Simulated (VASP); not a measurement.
# ZnSn2N3 (P-3m1) in VASP: single point with PBE

Aim: the single point of ZnSn2N3 with PBE.

All numbers are computed with VASP 6.6.1; they aren't measurements. Logs are shortened: lines on timing, memory, paths and dates and some standing lists are left out, and cuts for length are marked.

## (1) The cell of the first run

The structure is trigonal, space group P-3m1 (No. 164). Conventional cell: a = 3.371 Å, b = 3.371 Å, c = 11.266 Å, α = 90.00°, β = 90.00°, γ = 120.00°. Zn (site symmetry -3m) has 6 Zn at 3.37 Å and 6 N at 3.46 Å and 2 Sn at 3.63 Å within 4.4 Å. Sn (site symmetry 3m) has 4 N at 2.00 to 2.09 Å within 2.7 Å. N (site symmetry 3m) has 3 Sn at 2.09 Å within 2.8 Å. N (site symmetry -3m) has 2 Sn at 2.00 Å within 2.7 Å.

The cell was generated, and may not be a known phase.

## (2) Single point, PBE

File INCAR:

```
SYSTEM = ZnSn2N3
PREC = Accurate
ENCUT = 600
EDIFF = 1E-6
ISMEAR = 0
SIGMA = 0.2
LREAL = .False.
LASPH = .True.
NELM = 120
ALGO = Normal
ISIF = 2
LWAVE = .False.
LCHARG = .False.
GGA = PE
NBANDS = 36
GGA_COMPAT = .False.
```

File KPOINTS:

```
Automatic mesh
0
Gamma
  5 5 2
  0 0 0
```

File POSCAR:

```
ZnSn2N3
1.0
    3.3714835418      0.0000000000      0.0000000000
   -1.6857417709      2.9197903956      0.0000000000
    0.0000000000      0.0000000000     11.2660209642
Zn Sn N
1 2 3
Direct
    0.0000000000      0.0000000000      0.0000000000
    0.0000000000      0.0000000000      0.3223493617
    0.0000000000      0.0000000000      0.6776506383
    0.3333333333      0.6666666667      0.2541688983
    0.6666666667      0.3333333333      0.7458311017
    0.0000000000      0.0000000000      0.5000000000
```

Potentials or basis: VASP PAW PBE potentials, release 64 (Zn, Sn_d, N).

The run is started by

```console
cat potpaw_PBE.64/Zn/POTCAR potpaw_PBE.64/Sn_d/POTCAR potpaw_PBE.64/N/POTCAR > POTCAR
mpirun -np 1 vasp_std > vasp.out
```

OUTCAR:

```text
SYSTEM = ZnSn2N3
   PREC = Accurate
   ENCUT = 600
   EDIFF = 1E-6
   ISMEAR = 0
   LREAL = .False.
   LASPH = .True.
   NELM = 120
   ISIF = 2
   GGA = PE

 ion  position               nearest neighbor table
   1  0.000  0.000  0.000-
   2  0.000  0.000  0.322-   6 2.00   4 2.09   4 2.09   4 2.09
   3  0.000  0.000  0.678-   6 2.00   5 2.09   5 2.09   5 2.09
   4  0.333  0.667  0.254-   2 2.09   2 2.09   2 2.09
   5  0.667  0.333  0.746-   3 2.09   3 2.09   3 2.09
   6  0.000  0.000  0.500-   2 2.00   3 2.00

  LATTYP: Found a hexagonal cell.
 ALAT       =     3.3714835418
 C/A-ratio  =     3.3415619043

  Lattice vectors:

 A1 = (   3.3714835418,   0.0000000000,   0.0000000000)
 A2 = (  -1.6857417709,   2.9197903956,   0.0000000000)
 A3 = (   0.0000000000,   0.0000000000,  11.2660209642)

Analysis of symmetry for initial positions (statically):
=====================================================================
 Subroutine PRICEL returns:
 Original cell was already a primitive cell.

 Routine SETGRP: Setting up the symmetry group for a
 hexagonal supercell.

 Subroutine GETGRP returns: Found 12 space group operations
 (whereof 12 operations were pure point group operations)
 out of a pool of 24 trial point group operations.

The static configuration has the point symmetry D_3d.

Analysis of symmetry for dynamics (positions and initial velocities):
=====================================================================
 Subroutine PRICEL returns:
 Original cell was already a primitive cell.

 Routine SETGRP: Setting up the symmetry group for a
 hexagonal supercell.

 Subroutine GETGRP returns: Found 12 space group operations
 (whereof 12 operations were pure point group operations)
 out of a pool of 24 trial point group operations.

The dynamic configuration has the point symmetry D_3d.

 Subroutine INISYM returns: Found 12 space group operations
 (whereof 12 operations are pure point group operations),
 and found     1 'primitive' translations

----------------------------------------------------------------------------------------

                                     Primitive cell
[... 81 lines left out ...]
   LASPH  =      T    aspherical Exc in radial PAW
   ENCUT  =  600.0 eV  44.10 Ry    6.64 a.u.   6.73  6.73 22.50*2*pi/ulx,y,z
   NELM   =    120;   NELMIN=  2; NELMDL= -5     # of ELM steps
   EDIFF  = 0.1E-05   stopping-criterion for ELM
   LREAL  =      F    real-space projection
   EDIFFG = 0.1E-04   stopping-criterion for IOM
   NSW    =      0    number of steps for IOM
   IBRION =     -1    ionic relax: 0-MD 1-quasi-New 2-CG
   NFREE  =      0    steps in history (QN), initial steepest desc. (CG)
   ISIF   =      2    stress and relaxation
   ISYM   =      2    0-nonsym 1-usesym 2-fastsym
   POTIM  = 0.5000    time-step for ionic-motion
   TEBEG  =    0.0;   TEEND  =   0.0 temperature during run
   PSTRESS=    0.0 pullay stress
   NELECT =      55.0000    total number of electrons
   NUPDOWN=      -1.0000    fix difference up-down
   EMIN   =  10.00;   EMAX   =-10.00  energy-range for DOS
   EFERMI =   0.00;   METHOD = LEGACY
   ISMEAR =     0;   SIGMA  =   0.20  broadening in eV -4-tet -1-fermi 0-gaus
   EFERMI_NEDOS =   21; number of points for ismear=-14 and -15
   IALGO  =     38    algorithm
   IMIX   =      4    mixing-type and parameters
     AMIX     =   0.40;   BMIX     =  1.00
     AMIX_MAG =   1.60;   BMIX_MAG =  1.00
  volume/ion in A,a.u.               =      18.48       124.74
  Fermi-wavevector in a.u.,A,eV,Ry     =   1.295830  2.448763 22.846562  1.679175
  Thomas-Fermi vector in A             =   2.427325
   LORBIT       =      0    0 simple, 1 ext, 2 COOP (PROOUT), +10 PAW based schemes
   GGA     = PE    functional components
   LHFCALC =     F    Hartree Fock is set to
   AEXX    =    0.0000 exact exchange contribution
   IVDW    =     0    specifies the selected vdW correction
   LEPSILON=     F    determine dielectric tensor
   LRPA    =     F    only Hartree local field effects (RPA)
 non-spin polarized calculation
 Gauss-broadening in eV      SIGMA  =   0.20
  energy-cutoff  :      600.00
  volume of cell :      110.90
 maximum number of plane-waves:      3717
 NGX is ok and might be reduce to    28

 number of electron      55.0000018 magnetization

 Free energy of the ion-electron system (eV)
  ---------------------------------------------------
  ext. energy  EPLUGINS =         0.00000000
  ---------------------------------------------------
  free energy    TOTEN  =       -28.88424033 eV

  energy without entropy =      -28.81007305  energy(sigma->0) =      -28.84715669

 E-fermi :   3.8352     XC(G=0):  -9.6394

 val. band max:        3.8150592865   @ k =   0.4000   0.2000   0.0000
 cond. band min:       3.9143612102   @ k =   0.4000   0.2000   0.5000
 fundamental gap:      0.0993019237
 Fermi energy:         3.8351960581

 k-point     1 :       0.0000    0.0000    0.0000
  band No.  band energies     occupation
      1     -17.6123      2.00000
      2     -17.5274      2.00000
      3     -17.4451      2.00000
      4     -17.4451      2.00000
      5     -17.4449      2.00000
      6     -17.4449      2.00000
[... 379 lines left out ...]
     35       9.3407      0.00000
     36      11.2866      0.00000

------------------------ aborting loop because EDIFF is reached ----------------------------------------

  FORCE on cell =-STRESS in cart. coord.  units (eV):
  Direction    XX          YY          ZZ          XY          YZ          ZX
  --------------------------------------------------------------------------------------
  -------------------------------------------------------------------------------------
  Total        0.0396274      0.0396274      0.2360965      0.0000000      0.0000000      0.0000000
  in kB        0.5724831      0.5724831      3.4108044      0.0000000      0.0000000      0.0000000
  external PRESSURE =       1.5185902 kB  Pullay stress =       0.0000000 kB

 VOLUME and BASIS-vectors are now :
 -----------------------------------------------------------------------------
  energy-cutoff  :      600.00
  volume of cell :      110.90
      direct lattice vectors                 reciprocal lattice vectors
     3.371483542  0.000000000  0.000000000     0.296605333  0.171245169  0.000000000
    -1.685741771  2.919790396  0.000000000     0.000000000  0.342490338  0.000000000
     0.000000000  0.000000000 11.266020964     0.000000000  0.000000000  0.088762484

 POSITION                                       TOTAL-FORCE (eV/Angst)
 -----------------------------------------------------------------------------------
      0.00000      0.00000      0.00000         0.000000      0.000000      0.000000
      0.00000      0.00000      3.63159         0.000000      0.000000      0.007731
      0.00000      0.00000      7.63443        -0.000000      0.000000     -0.007731
     -0.00000      1.94653      2.86347        -0.000000      0.000000     -0.012354
      1.68574      0.97326      8.40255         0.000000      0.000000      0.012354
      0.00000      0.00000      5.63301         0.000000      0.000000      0.000000
 -----------------------------------------------------------------------------------
    total drift:                               -0.000000     -0.000000     -0.000000

  FREE ENERGIE OF THE ION-ELECTRON SYSTEM (eV)
  ---------------------------------------------------
  free  energy   TOTEN  =       -28.8842403334 eV

  energy  without entropy=      -28.8100730474  energy(sigma->0) =      -28.84715669
```

It took 57 s on 1 thread of Intel Xeon 8481C, shared host; peak memory 0.27 GiB.

Results:

```
Free energy            : -28.8842 eV
Pressure               : 0.2 GPa
Largest force          : 0.012 eV/Å
Band gap on the k mesh : zero (an odd number of electrons rules out a gap without spin polarisation)
```

Forces in eV/Å, atoms in the order of the input:
```
Zn   0.000  0.000  0.000
Sn   0.000  0.000  0.008
Sn   0.000  0.000 -0.008
N    0.000  0.000 -0.012
N    0.000  0.000  0.012
N    0.000  0.000  0.000
```

Caveat: the k points lie up to 0.43 Å⁻¹ apart, too coarse for converged energies and pressures of a metal; spin-orbit coupling is left out, which moves the levels of the heavy elements; an odd number of electrons without spin polarisation forces a metal; a magnetic or distorted state may lie lower.

The gap in the log of VASP goes by the Fermi energy; the results here count the filled bands.